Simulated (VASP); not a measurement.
# Ge (P6/mmm) in VASP: a series of runs

Runs on Ge. Level: PBE. Tasks: single point.

Everything below comes from runs of VASP 6.6.1. Logs are shortened: lines on timing, memory, paths and dates and some standing lists are left out, and cuts for length are marked.

## 1. The cell of the first run

The structure is hexagonal, space group P6/mmm (No. 191). The conventional cell has a = 4.842 Å, b = 4.842 Å, c = 2.749 Å, α = 90.00°, β = 90.00°, γ = 120.00°. Ge (site symmetry 6/mmm) has 14 Ge at 2.75 to 3.12 Å within 3.6 Å. Within 3.6 Å of Ge (site symmetry -6m2) lie 11 Ge at 2.75 to 3.12 Å.

This isn't the form of Ge at room conditions, which is diamond.

## 2. Single point, PBE (18.61 Å³/atom)

File INCAR:

```
SYSTEM = Ge
  ALGO = Normal
  EDIFF = 1E-7
  ENCUT = 520
  GGA = PE
  ISIF = 2
  ISMEAR = -1
  LASPH = .TRUE.
  LCHARG = .FALSE.
  LREAL = .FALSE.
  LWAVE = .FALSE.
  NBANDS = 28
  NELM = 60
  PREC = Accurate
  SIGMA = 0.1
```

File KPOINTS:

```
k-points
0
G
  10 10 15
  0 0 0
```

File POSCAR:

```
Ge
1.0
    4.8424266916      0.0000000000      0.0000000000
   -2.4212133458      4.1936645309      0.0000000000
    0.0000000000      0.0000000000      2.7486779244
Ge
3
Direct
    0.0000000000      1.0000000000      0.0000000000
    0.3333333333      0.6666666667      0.5000000000
    0.6666666667      0.3333333333      0.5000000000
```

Potentials or basis: VASP PAW PBE potentials, release 64 (Ge_d).

The run is started by

```bash
cat potpaw_PBE.64/Ge_d/POTCAR > POTCAR
mpirun -np 1 vasp_std > vasp.out
```

OUTCAR:

```text
SYSTEM = Ge
   EDIFF = 1E-7
   ENCUT = 520
   GGA = PE
   ISIF = 2
   ISMEAR = -1
   LASPH = .TRUE.
   LREAL = .FALSE.
   NELM = 60
   PREC = Accurate

 ion  position               nearest neighbor table
   1  0.000  0.000  0.000-
   2  0.333  0.667  0.500-   3 2.80   3 2.80   3 2.80
   3  0.667  0.333  0.500-   2 2.80   2 2.80   2 2.80

  LATTYP: Found a hexagonal cell.
 ALAT       =     4.8424266916
 C/A-ratio  =     0.5676240653

  Lattice vectors:

 A1 = (   4.8424266916,   0.0000000000,   0.0000000000)
 A2 = (  -2.4212133458,   4.1936645309,   0.0000000000)
 A3 = (   0.0000000000,   0.0000000000,   2.7486779244)

Analysis of symmetry for initial positions (statically):
=====================================================================
 Subroutine PRICEL returns:
 Original cell was already a primitive cell.

 Routine SETGRP: Setting up the symmetry group for a
 hexagonal supercell.

 Subroutine GETGRP returns: Found 24 space group operations
 (whereof 24 operations were pure point group operations)
 out of a pool of 24 trial point group operations.

The static configuration has the point symmetry D_6h.

Analysis of symmetry for dynamics (positions and initial velocities):
=====================================================================
 Subroutine PRICEL returns:
 Original cell was already a primitive cell.

 Routine SETGRP: Setting up the symmetry group for a
 hexagonal supercell.

 Subroutine GETGRP returns: Found 24 space group operations
 (whereof 24 operations were pure point group operations)
 out of a pool of 24 trial point group operations.

The dynamic configuration has the point symmetry D_6h.

 Subroutine INISYM returns: Found 24 space group operations
 (whereof 24 operations are pure point group operations),
 and found     1 'primitive' translations

----------------------------------------------------------------------------------------

                                     Primitive cell

  volume of cell :      55.8188

  direct lattice vectors                    reciprocal lattice vectors
     4.842426692  0.000000000  0.000000000     0.206508031  0.119227467  0.000000000
    -2.421213346  4.193664531  0.000000000     0.000000000  0.238454934  0.000000000
     0.000000000  0.000000000  2.748677924     0.000000000  0.000000000  0.363811268

  length of vectors
     4.842426692  4.842426692  2.748677924     0.238454934  0.238454934  0.363811268

  position of ions in fractional coordinates (direct lattice)
     0.000000000  0.000000000  0.000000000
     0.333333333  0.666666667  0.500000000
     0.666666667  0.333333333  0.500000000

  ion indices of the primitive-cell ions
   primitive index   ion index
                 1           1
                 2           2
                 3           3

----------------------------------------------------------------------------------------

 KPOINTS: k-points

Automatic generation of k-mesh.
 Grid dimensions read from file:
 generate k-points for:   10   10   15

 Generating k-lattice:

  Cartesian coordinates                     Fractional coordinates (reciprocal lattice)
     0.020650803  0.011922747  0.000000000     0.100000000 -0.000000000  0.000000000
     0.000000000  0.023845493  0.000000000     0.000000000  0.100000000  0.000000000
     0.000000000  0.000000000  0.024254085     0.000000000  0.000000000  0.066666667

  Length of vectors
     0.023845493  0.023845493  0.024254085

  Shift w.r.t. Gamma in fractional coordinates (k-lattice)
     0.000000000  0.000000000  0.000000000

 Subroutine IBZKPT returns following result:
 ===========================================

 Found    112 irreducible k-points:

 Following reciprocal coordinates:
            Coordinates               Weight
  0.000000  0.000000  0.000000      1.000000
  0.100000  0.000000  0.000000      6.000000
  0.200000  0.000000  0.000000      6.000000
  0.300000  0.000000  0.000000      6.000000
  0.400000  0.000000  0.000000      6.000000
  0.500000  0.000000  0.000000      3.000000
[... 16 lines left out ...]
  0.300000  0.100000  0.066667     24.000000
  0.400000  0.100000  0.066667     24.000000
 [... further k-points ...]
   k-points           NKPTS =    112   k-points in BZ     NKDIM =    112   number of bands    NBANDS=     28
   number of dos      NEDOS =    301   number of ions     NIONS =      3
   total plane-waves  NPLWV =  25920
   dimension x,y,z NGX =    36 NGY =   36 NGZ =   20
   dimension x,y,z NGXF=    72 NGYF=   72 NGZF=   40
   ions per type =               3
   NGX,Y,Z   is equivalent  to a cutoff of  12.36, 12.36, 12.10 a.u.
   NGXF,Y,Z  is equivalent  to a cutoff of  24.72, 24.72, 24.19 a.u.
 SYSTEM =  Ge
   PREC   = accura    normal or accurate (medium, high low for compatibility)
   ISTART =      0    job   : 0-new  1-cont  2-samecut
   ICHARG =      2    charge: 1-file 2-atom 10-const
   ISPIN  =      1    spin polarized calculation?
   LNONCOLLINEAR =      F non collinear calculations
   LSORBIT =      F    spin-orbit coupling
   LASPH  =      T    aspherical Exc in radial PAW
   ENCUT  =  520.0 eV  38.22 Ry    6.18 a.u.   9.00  9.00  5.11*2*pi/ulx,y,z
   NELM   =     60;   NELMIN=  2; NELMDL= -5     # of ELM steps
   EDIFF  = 0.1E-06   stopping-criterion for ELM
   LREAL  =      F    real-space projection
   EDIFFG = 0.1E-05   stopping-criterion for IOM
   NSW    =      0    number of steps for IOM
   IBRION =     -1    ionic relax: 0-MD 1-quasi-New 2-CG
   NFREE  =      0    steps in history (QN), initial steepest desc. (CG)
   ISIF   =      2    stress and relaxation
   ISYM   =      2    0-nonsym 1-usesym 2-fastsym
   POTIM  = 0.5000    time-step for ionic-motion
   TEBEG  =    0.0;   TEEND  =   0.0 temperature during run
   PSTRESS=    0.0 pullay stress
   NELECT =      42.0000    total number of electrons
   NUPDOWN=      -1.0000    fix difference up-down
   EMIN   =  10.00;   EMAX   =-10.00  energy-range for DOS
   EFERMI =   0.00;   METHOD = LEGACY
   ISMEAR =    -1;   SIGMA  =   0.10  broadening in eV -4-tet -1-fermi 0-gaus
   EFERMI_NEDOS =   21; number of points for ismear=-14 and -15
   IALGO  =     38    algorithm
   IMIX   =      4    mixing-type and parameters
     AMIX     =   0.40;   BMIX     =  1.00
     AMIX_MAG =   1.60;   BMIX_MAG =  1.00
  volume/ion in A,a.u.               =      18.61       125.56
  Fermi-wavevector in a.u.,A,eV,Ry     =   1.489010  2.813822 30.166184  2.217152
  Thomas-Fermi vector in A             =   2.601973
   LORBIT       =      0    0 simple, 1 ext, 2 COOP (PROOUT), +10 PAW based schemes
   GGA     = PE    functional components
   LHFCALC =     F    Hartree Fock is set to
   AEXX    =    0.0000 exact exchange contribution
   IVDW    =     0    specifies the selected vdW correction
   LEPSILON=     F    determine dielectric tensor
   LRPA    =     F    only Hartree local field effects (RPA)
 non-spin polarized calculation
  energy-cutoff  :      520.00
  volume of cell :       55.82
 maximum number of plane-waves:      1521
 NGX is ok and might be reduce to    36

 number of electron      42.0000040 magnetization

 Free energy of the ion-electron system (eV)
  ---------------------------------------------------
  ext. energy  EPLUGINS =         0.00000000
  ---------------------------------------------------
  free energy    TOTEN  =       -12.55922691 eV

  energy without entropy =      -12.51066997  energy(sigma->0) =      -12.53494844

 E-fermi :   6.9259     XC(G=0): -11.3584

 val. band max:        6.9255542924   @ k =   0.4000   0.2000   0.2667
 cond. band min:       6.9274125038   @ k =   0.2000   0.1000   0.4000
 fundamental gap:      0.0018582114
 Fermi energy:         6.9259429616

 k-point     1 :       0.0000    0.0000    0.0000
  band No.  band energies     occupation
      1     -18.0135      2.00000
      2     -17.9392      2.00000
      3     -17.9392      2.00000
      4     -17.8828      2.00000
      5     -17.8828      2.00000
      6     -17.8222      2.00000
[... 20 lines left out ...]
     27      17.3827      0.00000
     28      17.5215      0.00000

 k-point     2 :       0.1000    0.0000    0.0000
  band No.  band energies     occupation
      1     -18.0134      2.00000
      2     -17.9395      2.00000
      3     -17.9394      2.00000
      4     -17.8829      2.00000
      5     -17.8827      2.00000
      6     -17.8216      2.00000
[... 20 lines left out ...]
     27      17.2273      0.00000
     28      17.3734      0.00000

 k-point     3 :       0.2000    0.0000    0.0000
  band No.  band energies     occupation
      1     -18.0130      2.00000
      2     -17.9402      2.00000
      3     -17.9402      2.00000
      4     -17.8831      2.00000
      5     -17.8825      2.00000
      6     -17.8196      2.00000
[... 20 lines left out ...]
     27      16.7255      0.00000
     28      17.0807      0.00000

 k-point     4 :       0.3000    0.0000    0.0000
  band No.  band energies     occupation
      1     -18.0126      2.00000
      2     -17.9415      2.00000
      3     -17.9411      2.00000
      4     -17.8834      2.00000
      5     -17.8821      2.00000
      6     -17.8163      2.00000
[... 20 lines left out ...]
     27      16.8194      0.00000
     28      16.8272      0.00000

 k-point     5 :       0.4000    0.0000    0.0000
  band No.  band energies     occupation
      1     -18.0122      2.00000
      2     -17.9429      2.00000
      3     -17.9417      2.00000
      4     -17.8837      2.00000
      5     -17.8817      2.00000
      6     -17.8121      2.00000
[... 20 lines left out ...]
     27      16.6428      0.00000
     28      16.6615      0.00000

 k-point     6 :       0.5000    0.0000    0.0000
  band No.  band energies     occupation
      1     -18.0121      2.00000
      2     -17.9435      2.00000
      3     -17.9420      2.00000
      4     -17.8838      2.00000
      5     -17.8816      2.00000
      6     -17.8093      2.00000
[... 463 lines left out ...]
      5     -17.8861      2.00000
      6     -17.8126      2.00000
[... 20 lines left out ...]
     27      16.1724      0.00000
     28      17.8057      0.00000

 k-point    22 :       0.2000    0.1000    0.0667
  band No.  band energies     occupation
      1     -18.0047      2.00000
      2     -17.9407      2.00000
      3     -17.9405      2.00000
      4     -17.8865      2.00000
      5     -17.8858      2.00000
      6     -17.8099      2.00000
[... 20 lines left out ...]
     27      15.7878      0.00000
     28      18.0486      0.00000

 k-point    23 :       0.3000    0.1000    0.0667
  band No.  band energies     occupation
      1     -18.0044      2.00000
      2     -17.9419      2.00000
      3     -17.9413      2.00000
      4     -17.8867      2.00000
      5     -17.8854      2.00000
      6     -17.8061      2.00000
[... 20 lines left out ...]
     27      15.5183      0.00000
     28      17.8782      0.00000

 k-point    24 :       0.4000    0.1000    0.0667
  band No.  band energies     occupation
      1     -18.0042      2.00000
      2     -17.9428      2.00000
      3     -17.9418      2.00000
      4     -17.8868      2.00000
      5     -17.8851      2.00000
      6     -17.8019      2.00000
[... 20 lines left out ...]
     27      15.3588      0.00000
     28      16.1891      0.00000

 [... further k-points ...]

------------------------ aborting loop because EDIFF is reached ----------------------------------------

  FORCE on cell =-STRESS in cart. coord.  units (eV):
  Direction    XX          YY          ZZ          XY          YZ          ZX
  --------------------------------------------------------------------------------------
  -------------------------------------------------------------------------------------
  Total        1.0241718      1.0241718      1.1634417     -0.0000000      0.0000000     -0.0000000
  in kB       29.3969864     29.3969864     33.3944734     -0.0000000      0.0000000     -0.0000000
  external PRESSURE =      30.7294821 kB  Pullay stress =       0.0000000 kB

 VOLUME and BASIS-vectors are now :
 -----------------------------------------------------------------------------
  energy-cutoff  :      520.00
  volume of cell :       55.82
      direct lattice vectors                 reciprocal lattice vectors
     4.842426692  0.000000000  0.000000000     0.206508031  0.119227467  0.000000000
    -2.421213346  4.193664531  0.000000000     0.000000000  0.238454934  0.000000000
     0.000000000  0.000000000  2.748677924     0.000000000  0.000000000  0.363811268

 POSITION                                       TOTAL-FORCE (eV/Angst)
 -----------------------------------------------------------------------------------
      0.00000      0.00000      0.00000         0.000000      0.000000     -0.000000
     -0.00000      2.79578      1.37434        -0.000000      0.000000      0.000000
      2.42121      1.39789      1.37434         0.000000      0.000000     -0.000000
 -----------------------------------------------------------------------------------
    total drift:                                0.000000      0.000000     -0.000000

  FREE ENERGIE OF THE ION-ELECTRON SYSTEM (eV)
  ---------------------------------------------------
  free  energy   TOTEN  =       -12.5592269083 eV

  energy  without entropy=      -12.5106699685  energy(sigma->0) =      -12.53494844
```

Run time: 4.9 min. Hardware: 1 thread of Oxide Virtual Turin-like, shared host; peak memory 0.22 GiB.

What came out:

```yaml
Free_energy: -12.5592 eV
Pressure: 3.1 GPa
Band_gap_on_the_k_mesh: zero (bands 21 and 22 overlap by 5.20 eV)
```

Caveat: the cell stands under pressure.

## 3. Single point, PBE

This run uses another cell than the first one, of 19.38 Å³/atom.

File INCAR:

```
SYSTEM = Ge
PREC = Accurate ; ENCUT = 520
EDIFF = 1E-7 ; ISMEAR = -1
SIGMA = 0.1 ; LREAL = .False.
LASPH = .True. ; NELM = 80
ALGO = Normal ; ISIF = 2
LWAVE = .False. ; LCHARG = .False.
GGA = PE ; NBANDS = 28
```

File KPOINTS:

```
Automatic mesh
0
Gamma
  10 10 15
  0 0 0
```

File POSCAR:

```
Ge
1.0
    4.9087695479      0.0000000000      0.0000000000
   -2.4543847739      4.2511191298      0.0000000000
    0.0000000000      0.0000000000      2.7863357261
Ge
3
Direct
    0.0000000000      1.0000000000      0.0000000000
    0.3333333333      0.6666666667      0.5000000000
    0.6666666667      0.3333333333      0.5000000000
```

Potentials or basis: VASP PAW PBE potentials, release 64 (Ge_d).

The run is started by

```bash
cat potpaw_PBE.64/Ge_d/POTCAR > POTCAR
mpirun -np 1 vasp_std > vasp.out
```

Run time: 5.3 min. Hardware: 1 thread of Oxide Virtual Turin-like, shared host; peak memory 0.24 GiB.

Results (log left out):

```yaml
Free_energy: -12.5833 eV
Pressure: 0.2 GPa
Band_gap_on_the_k_mesh: zero (bands 21 and 22 overlap by 4.96 eV)
```

Stress tensor (GPa, compression positive):
```
0.12 0.00 0.00
0.00 0.12 0.00
0.00 0.00 0.40
```

Levels at points of the mesh, in eV from the Fermi level:
```tsv
k point	band 18	band 19	band 20	band 21	band 22	band 23	band 24	band 25
(0.00, 0.00, 0.00)	-6.62	-3.22	-3.22	-3.13	-3.13	5.25	8.27	8.27
(0.50, 0.00, 0.00)	-7.89	-5.31	0.76	0.86	2.67	2.98	4.34	7.10
```

## 4. Single point, PBE (19.38 Å³/atom)

This run uses another cell than the first one, of 19.38 Å³/atom.

File INCAR:

```
PREC = Accurate
ENCUT = 520
EDIFF = 1E-6
ISMEAR = -1
SIGMA = 0.1
LREAL = F
LASPH = T
NELM = 80
ALGO = Normal
ISIF = 2
LWAVE = F
LCHARG = F
GGA = PE
NBANDS = 28
```

File KPOINTS:

```
regular mesh
0
Gamma
  10 10 15
```

POSCAR is that of step 3.

Potentials or basis: VASP PAW PBE potentials, release 64 (Ge_d).

The run is started by

```bash
cat potpaw_PBE.64/Ge_d/POTCAR > POTCAR
mpirun -np 1 vasp_std > vasp.out
```

OUTCAR:

```text
PREC = Accurate
   ENCUT = 520
   EDIFF = 1E-6
   ISMEAR = -1
   LREAL = F
   LASPH = T
   NELM = 80
   ISIF = 2
   GGA = PE

 ion  position               nearest neighbor table
   1  0.000  0.000  0.000-
   2  0.333  0.667  0.500-   3 2.83   3 2.83   3 2.83
   3  0.667  0.333  0.500-   2 2.83   2 2.83   2 2.83

  LATTYP: Found a hexagonal cell.
 ALAT       =     4.9087695479
 C/A-ratio  =     0.5676240652

[... 935 lines left out ...]
------------------------ aborting loop because EDIFF is reached ----------------------------------------

  FORCE on cell =-STRESS in cart. coord.  units (eV):
  Direction    XX          YY          ZZ          XY          YZ          ZX
  --------------------------------------------------------------------------------------
  -------------------------------------------------------------------------------------
  Total        0.0429903      0.0429903      0.1422172      0.0000000      0.0000000      0.0000000
  in kB        1.1845995      1.1845995      3.9188018      0.0000000      0.0000000      0.0000000
  external PRESSURE =       2.0960003 kB  Pullay stress =       0.0000000 kB

 VOLUME and BASIS-vectors are now :
 -----------------------------------------------------------------------------
  energy-cutoff  :      520.00
  volume of cell :       58.14
      direct lattice vectors                 reciprocal lattice vectors
     4.908769548  0.000000000  0.000000000     0.203717040  0.117616088  0.000000000
    -2.454384774  4.251119130  0.000000000     0.000000000  0.235232175  0.000000000
     0.000000000  0.000000000  2.786335726     0.000000000  0.000000000  0.358894296

 POSITION                                       TOTAL-FORCE (eV/Angst)
 -----------------------------------------------------------------------------------
      0.00000      0.00000      0.00000        -0.000000      0.000000      0.000000
     -0.00000      2.83408      1.39317         0.000000      0.000000     -0.000000
      2.45438      1.41704      1.39317        -0.000000     -0.000000      0.000000
 -----------------------------------------------------------------------------------
    total drift:                               -0.000000     -0.000000      0.000000

  FREE ENERGIE OF THE ION-ELECTRON SYSTEM (eV)
  ---------------------------------------------------
  free  energy   TOTEN  =       -12.5833390566 eV

  energy  without entropy=      -12.5340342544  energy(sigma->0) =      -12.55868666
```

OSZICAR:

```text
N       E                     dE             d eps       ncg     rms          rms(c)
DAV:   1     0.306989590346E+03    0.30699E+03   -0.21298E+04  7200   0.428E+03
DAV:   2     0.361080644383E+02   -0.27088E+03   -0.26460E+03  6280   0.689E+02
DAV:   3    -0.105961253895E+02   -0.46704E+02   -0.46015E+02  6980   0.176E+02
DAV:   4    -0.125970629526E+02   -0.20009E+01   -0.19894E+01  7176   0.418E+01
DAV:   5    -0.126326705589E+02   -0.35608E-01   -0.35599E-01  6772   0.615E+00    0.201E+00
DAV:   6    -0.125950727215E+02    0.37598E-01   -0.57208E-02  9188   0.893E+00    0.112E+00
DAV:   7    -0.125842458963E+02    0.10827E-01   -0.42049E-02  7732   0.229E+00    0.219E-01
DAV:   8    -0.125833378737E+02    0.90802E-03   -0.32966E-03  7256   0.939E-01    0.703E-02
DAV:   9    -0.125833292695E+02    0.86042E-05   -0.51852E-04  6724   0.311E-01    0.336E-02
DAV:  10    -0.125833377003E+02   -0.84308E-05   -0.25687E-05  8824   0.881E-02    0.747E-03
DAV:  11    -0.125833395156E+02   -0.18153E-05   -0.53096E-06  6516   0.468E-02    0.132E-03
DAV:  12    -0.125833390566E+02    0.45901E-06   -0.66072E-07  3520   0.128E-02
   1 F= -.12583339E+02 E0= -.12558687E+02  d E =-.493048E-01
```

Run time: 5.8 min. Hardware: 1 thread of Oxide Virtual Turin-like, shared host; peak memory 0.24 GiB.

What came out:

```
Free energy            : -12.5833 eV
Pressure               : 0.2 GPa
Band gap on the k mesh : zero (bands 21 and 22 overlap by 4.96 eV)
```
